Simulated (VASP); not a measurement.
# WS2 in VASP: single point with PBEsol+D3(BJ)

Aim: the single point of WS2 with PBEsol+D3(BJ).

All numbers are computed with VASP 6.6.1; they aren't measurements. Logs are shortened: lines on timing, memory, paths and dates and some standing lists are left out, and cuts for length are marked.

## 1. The cell of the first run

The cell holds a sheet with vacuum, 3 atoms: a = 3.124 Å, b = 3.124 Å, c = 30.080 Å, α = 90.00°, β = 90.00°, γ = 120.00°.

## 2. Single point, PBEsol+D3(BJ)

The input, INCAR:

```
SYSTEM = WS2
  PREC = Accurate
  ENCUT = 400
  EDIFF = 1E-6
  ISMEAR = 0
  SIGMA = 0.03
  LREAL = .False.
  LASPH = .True.
  NELM = 120
  ALGO = Normal
  ISIF = 2
  LWAVE = .False.
  LCHARG = .False.
  LDIPOL = .True.
  IDIPOL = 3
  DIPOL = 0.5 0.5 0.285
  GGA = PS
  IVDW = 12
  NBANDS = 20
  GGA_COMPAT = .False.
  NELMDL = -8
```

The input, KPOINTS:

```
Automatic mesh
0
Gamma
  12 12 1
  0 0 0
```

The input, POSCAR:

```
WS2
1.0
    3.1238471054      0.0000000000      0.0000000000
   -1.5619235527      2.7053309508      0.0000000000
    0.0000000000      0.0000000000     30.0800000023
S W
2 1
Direct
    0.6666666667      0.3333333333      0.2326289507
    0.6666666667      0.3333333333      0.3371848791
    0.3333333333      0.6666666667      0.2849069149
```

Potentials or basis: VASP PAW PBE potentials, release 64 (S, W_sv).

Command:

```bash
cat potpaw_PBE.64/S/POTCAR potpaw_PBE.64/W_sv/POTCAR > POTCAR
mpirun -np 1 vasp_std > vasp.out
```

OUTCAR:

```text
SYSTEM = WS2
   PREC = Accurate
   ENCUT = 400
   EDIFF = 1E-6
   ISMEAR = 0
   LREAL = .False.
   LASPH = .True.
   NELM = 120
   ISIF = 2
   GGA = PS
   IVDW = 12
   NELMDL = -8
 IVDW          = 12

 ion  position               nearest neighbor table
   1  0.667  0.333  0.233-   3 2.39   3 2.39   3 2.39
   2  0.667  0.333  0.337-   3 2.39   3 2.39   3 2.39
   3  0.333  0.667  0.285-   1 2.39   2 2.39   1 2.39   2 2.39   1 2.39   2 2.39

  LATTYP: Found a hexagonal cell.
 ALAT       =     3.1238471054
 C/A-ratio  =     9.6291524481

  Lattice vectors:

 A1 = (   3.1238471054,   0.0000000000,   0.0000000000)
 A2 = (  -1.5619235527,   2.7053309508,   0.0000000000)
 A3 = (   0.0000000000,   0.0000000000,  30.0800000023)

Analysis of symmetry for initial positions (statically):
=====================================================================
 Subroutine PRICEL returns:
 Original cell was already a primitive cell.

 Routine SETGRP: Setting up the symmetry group for a
 hexagonal supercell.

 Subroutine GETGRP returns: Found 12 space group operations
 (whereof  6 operations were pure point group operations)
 out of a pool of 24 trial point group operations.

The static configuration has the point symmetry C_3v.
 The point group associated with its full space group is D_3h.

Analysis of symmetry for dynamics (positions and initial velocities):
=====================================================================
 Subroutine PRICEL returns:
 Original cell was already a primitive cell.

 Routine SETGRP: Setting up the symmetry group for a
 hexagonal supercell.

 Subroutine GETGRP returns: Found 12 space group operations
 (whereof  6 operations were pure point group operations)
 out of a pool of 24 trial point group operations.

The dynamic configuration has the point symmetry C_3v.
 The point group associated with its full space group is D_3h.

 Subroutine INISYM returns: Found 12 space group operations
 (whereof  6 operations are pure point group operations),
 and found     1 'primitive' translations

----------------------------------------------------------------------------------------

                                     Primitive cell

  volume of cell :     254.2073

  direct lattice vectors                    reciprocal lattice vectors
     3.123847105  0.000000000  0.000000000     0.320118100  0.184820271  0.000000000
    -1.561923553  2.705330951  0.000000000     0.000000000  0.369640542  0.000000000
     0.000000000  0.000000000 30.080000002     0.000000000  0.000000000  0.033244681

  length of vectors
     3.123847105  3.123847105 30.080000002     0.369640542  0.369640542  0.033244681

  position of ions in fractional coordinates (direct lattice)
     0.666666667  0.333333333  0.232628951
     0.666666667  0.333333333  0.337184879
     0.333333333  0.666666667  0.284906915

  ion indices of the primitive-cell ions
   primitive index   ion index
                 1           1
                 2           2
                 3           3

----------------------------------------------------------------------------------------

 KPOINTS: Automatic mesh

Automatic generation of k-mesh.
 Grid dimensions read from file:
 generate k-points for:   12   12    1

 Generating k-lattice:

  Cartesian coordinates                     Fractional coordinates (reciprocal lattice)
     0.026676508  0.015401689  0.000000000     0.083333333  0.000000000  0.000000000
     0.000000000  0.030803379  0.000000000     0.000000000  0.083333333  0.000000000
     0.000000000  0.000000000  0.033244681     0.000000000  0.000000000  1.000000000

  Length of vectors
     0.030803379  0.030803379  0.033244681

  Shift w.r.t. Gamma in fractional coordinates (k-lattice)
     0.000000000  0.000000000  0.000000000

 Subroutine IBZKPT returns following result:
 ===========================================

 Found     19 irreducible k-points:

 Following reciprocal coordinates:
            Coordinates               Weight
  0.000000  0.000000  0.000000      1.000000
  0.083333  0.000000  0.000000      6.000000
  0.166667  0.000000  0.000000      6.000000
  0.250000  0.000000  0.000000      6.000000
  0.333333  0.000000  0.000000      6.000000
  0.416667  0.000000  0.000000      6.000000
[... 11 lines left out ...]
  0.333333  0.250000  0.000000     12.000000
  0.333333  0.333333  0.000000      2.000000
   k-points           NKPTS =     19   k-points in BZ     NKDIM =     19   number of bands    NBANDS=     20
   number of dos      NEDOS =    301   number of ions     NIONS =      3
   total plane-waves  NPLWV =  78400
   dimension x,y,z NGX =    20 NGY =   20 NGZ =  196
   dimension x,y,z NGXF=    40 NGYF=   40 NGZF=  392
   ions per type =               2   1
   NGX,Y,Z   is equivalent  to a cutoff of  10.64, 10.64, 10.83 a.u.
   NGXF,Y,Z  is equivalent  to a cutoff of  21.29, 21.29, 21.67 a.u.
 SYSTEM =  WS2
   PREC   = accura    normal or accurate (medium, high low for compatibility)
   ISTART =      0    job   : 0-new  1-cont  2-samecut
   ICHARG =      2    charge: 1-file 2-atom 10-const
   ISPIN  =      1    spin polarized calculation?
   LNONCOLLINEAR =      F non collinear calculations
   LSORBIT =      F    spin-orbit coupling
   LASPH  =      T    aspherical Exc in radial PAW
   ENCUT  =  400.0 eV  29.40 Ry    5.42 a.u.   5.09  5.09 49.05*2*pi/ulx,y,z
   NELM   =    120;   NELMIN=  2; NELMDL= -8     # of ELM steps
   EDIFF  = 0.1E-05   stopping-criterion for ELM
   LREAL  =      F    real-space projection
   EDIFFG = 0.1E-04   stopping-criterion for IOM
   NSW    =      0    number of steps for IOM
   IBRION =     -1    ionic relax: 0-MD 1-quasi-New 2-CG
   NFREE  =      0    steps in history (QN), initial steepest desc. (CG)
   ISIF   =      2    stress and relaxation
   ISYM   =      2    0-nonsym 1-usesym 2-fastsym
   POTIM  = 0.5000    time-step for ionic-motion
   TEBEG  =    0.0;   TEEND  =   0.0 temperature during run
   PSTRESS=    0.0 pullay stress
   NELECT =      26.0000    total number of electrons
   NUPDOWN=      -1.0000    fix difference up-down
   EMIN   =  10.00;   EMAX   =-10.00  energy-range for DOS
   EFERMI =   0.00;   METHOD = LEGACY
   ISMEAR =     0;   SIGMA  =   0.03  broadening in eV -4-tet -1-fermi 0-gaus
   EFERMI_NEDOS =   21; number of points for ismear=-14 and -15
   IALGO  =     38    algorithm
   IMIX   =      4    mixing-type and parameters
     AMIX     =   0.40;   BMIX     =  1.00
     AMIX_MAG =   1.60;   BMIX_MAG =  1.00
  volume/ion in A,a.u.               =      84.74       571.83
  Fermi-wavevector in a.u.,A,eV,Ry     =   0.765602  1.446779  7.975014  0.586147
  Thomas-Fermi vector in A             =   1.865759
   LORBIT       =      0    0 simple, 1 ext, 2 COOP (PROOUT), +10 PAW based schemes
   GGA     = PS    functional components
   LHFCALC =     F    Hartree Fock is set to
   AEXX    =    0.0000 exact exchange contribution
   IVDW    =    12    specifies the selected vdW correction
   LEPSILON=     F    determine dielectric tensor
   LRPA    =     F    only Hartree local field effects (RPA)
 non-spin polarized calculation
 Gauss-broadening in eV      SIGMA  =   0.03
  energy-cutoff  :      400.00
  volume of cell :      254.21
 maximum number of plane-waves:      4653
   NGX = 11   NGY = 11   NGZ = 99

 dipolmoment           0.000000      0.000000     -0.000026 electrons x Angstroem

 number of electron      26.0000005 magnetization

 dipolmoment           0.000000      0.000000      0.000005 electrons x Angstroem

 Free energy of the ion-electron system (eV)
  ---------------------------------------------------
  ext. energy  EPLUGINS =         0.00000000
  ---------------------------------------------------
  free energy    TOTEN  =       -25.24178965 eV

  energy without entropy =      -25.24178965  energy(sigma->0) =      -25.24178965

 E-fermi :  -2.8903     XC(G=0):  -2.6364

 val. band max:       -3.0787403917   @ k =   0.3333   0.3333   0.0000
 cond. band min:      -1.0882198823   @ k =   0.1667   0.1667   0.0000
 fundamental gap:      1.9905205093
 Fermi energy:        -2.8903490104

 k-point     1 :       0.0000    0.0000    0.0000
  band No.  band energies     occupation
      1     -76.9577      2.00000
      2     -41.2547      2.00000
      3     -41.0333      2.00000
      4     -41.0333      2.00000
      5     -18.0491      2.00000
      6     -16.3553      2.00000
[... 12 lines left out ...]
     19       2.2967      0.00000
     20       2.5895      0.00000

 k-point     2 :       0.0833    0.0000    0.0000
  band No.  band energies     occupation
      1     -76.9562      2.00000
      2     -41.2496      2.00000
      3     -41.0615      2.00000
      4     -41.0398      2.00000
      5     -17.9247      2.00000
      6     -16.3086      2.00000
[... 12 lines left out ...]
     19       2.4404      0.00000
     20       2.7917      0.00000

 k-point     3 :       0.1667    0.0000    0.0000
  band No.  band energies     occupation
      1     -76.9522      2.00000
      2     -41.2356      2.00000
      3     -41.1378      2.00000
      4     -41.0575      2.00000
      5     -17.5696      2.00000
      6     -16.1758      2.00000
[... 12 lines left out ...]
     19       2.8587      0.00000
     20       3.2344      0.00000

 k-point     4 :       0.2500    0.0000    0.0000
  band No.  band energies     occupation
      1     -76.9466      2.00000
      2     -41.2405      2.00000
      3     -41.2164      2.00000
      4     -41.0816      2.00000
      5     -17.0397      2.00000
      6     -15.9797      2.00000
[... 12 lines left out ...]
     19       3.5052      0.00000
     20       3.9258      0.00000

 k-point     5 :       0.3333    0.0000    0.0000
  band No.  band energies     occupation
      1     -76.9411      2.00000
      2     -41.3415      2.00000
      3     -41.1971      2.00000
      4     -41.1055      2.00000
      5     -16.4342      2.00000
      6     -15.7626      2.00000
[... 12 lines left out ...]
     19       4.1669      0.00000
     20       4.3888      0.00000

 k-point     6 :       0.4167    0.0000    0.0000
  band No.  band energies     occupation
      1     -76.9371      2.00000
      2     -41.4143      2.00000
      3     -41.1830      2.00000
      4     -41.1230      2.00000
      5     -15.9153      2.00000
      6     -15.5864      2.00000
[... 12 lines left out ...]
     19       4.4262      0.00000
     20       4.6516      0.00000

 k-point     7 :       0.5000    0.0000    0.0000
  band No.  band energies     occupation
      1     -76.9356      2.00000
      2     -41.4408      2.00000
      3     -41.1778      2.00000
      4     -41.1294      2.00000
      5     -15.7011      2.00000
      6     -15.5174      2.00000
[... 12 lines left out ...]
     19       4.5464      0.00000
     20       4.8792      0.00000
[... 162 lines left out ...]
 k-point    15 :       0.3333    0.1667    0.0000
  band No.  band energies     occupation
      1     -76.9356      2.00000
      2     -41.3900      2.00000
      3     -41.1824      2.00000
      4     -41.1779      2.00000
      5     -15.7289      2.00000
      6     -15.4945      2.00000
[... 12 lines left out ...]
     19       5.2633      0.00000
     20       5.4591      0.00000

 k-point    16 :       0.4167    0.1667    0.0000
  band No.  band energies     occupation
      1     -76.9343      2.00000
      2     -41.4076      2.00000
      3     -41.1935      2.00000
      4     -41.1734      2.00000
      5     -15.5397      2.00000
      6     -15.4274      2.00000
[... 12 lines left out ...]
     19       5.6611      0.00000
     20       6.2226      0.00000

 k-point    17 :       0.2500    0.2500    0.0000
  band No.  band energies     occupation
      1     -76.9356      2.00000
      2     -41.3659      2.00000
      3     -41.2073      2.00000
      4     -41.1779      2.00000
      5     -15.7379      2.00000
      6     -15.4868      2.00000
[... 12 lines left out ...]
     19       5.0623      0.00000
     20       5.4923      0.00000

 k-point    18 :       0.3333    0.2500    0.0000
  band No.  band energies     occupation
      1     -76.9335      2.00000
      2     -41.3706      2.00000
      3     -41.2484      2.00000
      4     -41.1708      2.00000
      5     -15.4464      2.00000
      6     -15.3717      2.00000
[... 12 lines left out ...]
     19       4.7961      0.00000
     20       6.1258      0.00000

 k-point    19 :       0.3333    0.3333    0.0000
  band No.  band energies     occupation
      1     -76.9328      2.00000
      2     -41.3379      2.00000
      3     -41.2983      2.00000
      4     -41.1682      2.00000
      5     -15.3400      2.00000
      6     -15.3223      2.00000
[... 12 lines left out ...]
     19       4.1870      0.00000
     20       6.3030      0.00000

------------------------ aborting loop because EDIFF is reached ----------------------------------------

 vacuum level on the upper side and lower side of the slab       (xc-potential included)        -0.007        -0.007

 Edisp (eV)   -0.75641

 E8    (eV) :    -0.5100

  FORCE on cell =-STRESS in cart. coord.  units (eV):
  Direction    XX          YY          ZZ          XY          YZ          ZX
  --------------------------------------------------------------------------------------
  -------------------------------------------------------------------------------------
  Total       0.03180     0.03180     0.03601     0.00000    -0.00000     0.00000
  in kB       0.20043     0.20043     0.22698     0.00000    -0.00000     0.00000
  external pressure =        0.21 kB  Pullay stress =        0.00 kB

 VOLUME and BASIS-vectors are now :
 -----------------------------------------------------------------------------
  energy-cutoff  :      400.00
  volume of cell :      254.21
      direct lattice vectors                 reciprocal lattice vectors
     3.123847105  0.000000000  0.000000000     0.320118100  0.184820271  0.000000000
    -1.561923553  2.705330951  0.000000000     0.000000000  0.369640542  0.000000000
     0.000000000  0.000000000 30.080000002     0.000000000  0.000000000  0.033244681

 POSITION                                       TOTAL-FORCE (eV/Angst)
 -----------------------------------------------------------------------------------
      1.56192      0.90178      6.99748        -0.000000      0.000000     -0.020051
      1.56192      0.90178     10.14252        -0.000000      0.000000      0.020051
     -0.00000      1.80355      8.57000         0.000000     -0.000000      0.000000
 -----------------------------------------------------------------------------------
    total drift:                                0.000001     -0.000000      0.000216

  FREE ENERGIE OF THE ION-ELECTRON SYSTEM (eV)
  ---------------------------------------------------
  free  energy   TOTEN  =       -25.9981988915 eV

  energy  without entropy=      -25.9981988915  energy(sigma->0) =      -25.99819889

 vacuum level on the upper side and lower side of the slab         2.593         2.593
```

Wall time 1.8 min (1 thread of Intel Xeon 8481C, shared host); peak memory 0.28 GiB.

What came out:

```yaml
Free_energy: -25.9982 eV
Largest_force: 0.020 eV/Å
Band_gap_on_the_k_mesh: 1.99 eV (least direct gap 2.04 eV)
Dispersion_energy_per_atom: -0.252 eV
```

Forces on the atoms (eV/Å):
```
S    0.000  0.000 -0.020
S    0.000  0.000  0.020
W    0.000  0.000  0.000
```

Levels at points of the mesh, in eV from the valence-band top:
```tsv
k point	band 10	band 11	band 12	band 13	band 14	band 15	band 16	band 17
(0.00, 0.00, 0.00)	-2.28	-1.52	-1.52	-0.22	3.05	3.05	3.20	3.20
(0.50, 0.00, 0.00)	-3.43	-2.26	-1.13	-0.99	3.11	3.48	4.10	4.90
```

Caveat: the PAW data sets were made with another functional, which shifts forces and pressure a little; spin-orbit coupling is left out, which moves the levels of the heavy elements.
